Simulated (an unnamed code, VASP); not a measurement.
## One calculation of Ca2Ti2N, two programs

```
Ca Ti N
1.0
     3.28863    0.00000    0.00000
    -1.64431    2.84804    0.00000
     0.00000    0.00000   11.08825
Ca Ti N
2 2 1
Direct
  0.33333 0.66667 0.85027
  0.66667 0.33333 0.14973
  0.33333 0.66667 0.41100
  0.66667 0.33333 0.58900
  0.00000 0.00000 0.50000
```

Alike in both runs: task relaxation of cell and atoms; functional PBE; k mesh 12 × 12 × 4; occupations gaussian, width 0.1 eV; no spin polarisation.

```csv
,VASP,unnamed code
version,VASP 6.6.1,unnamed code
potentials or method,"VASP PAW PBE potentials, release 64 (Ca_sv, Ti_sv, N)","scalar-relativistic, plane waves, PAW"
plane-wave cutoff (eV),600,420
valence electrons in the cell,49,49
```

|  | VASP | unnamed code | unnamed code less VASP |
| --- | --- | --- | --- |
| gap on the k mesh at the Fermi level, each at its own relaxed structure (eV) | none | none | - |
| relaxed volume (Å³/atom) | 20.79 | 20.77 | -0.021 |
| relaxed length of the cell vector where the two differ most in proportion (Å) | 3.291 | 3.289 | -0.0020 |

A gap of «none» marks a metal or a gap that the smearing closes.

How long it took:

|  | VASP | unnamed code |
| --- | --- | --- |
| wall time | not given | 8.9 s |
| run on | 1 core | 3 threads |
| processor | Intel Xeon 8259CL | Intel Xeon Platinum 8259CL (Skylake/Cascade Lake) |
| launch command | `mpirun -np 1 vasp_std > vasp.out` | `dft run input.yaml --threads 3 --pin off --max-ram 7680MiB --backend cpu --events-out ev --progress --plain --runs-dir out` |

Each time is that of a single run on a host shared with other jobs, which can slow it. The unnamed code's time covers its whole relaxation, of 2 steps. The unnamed code was a development build.
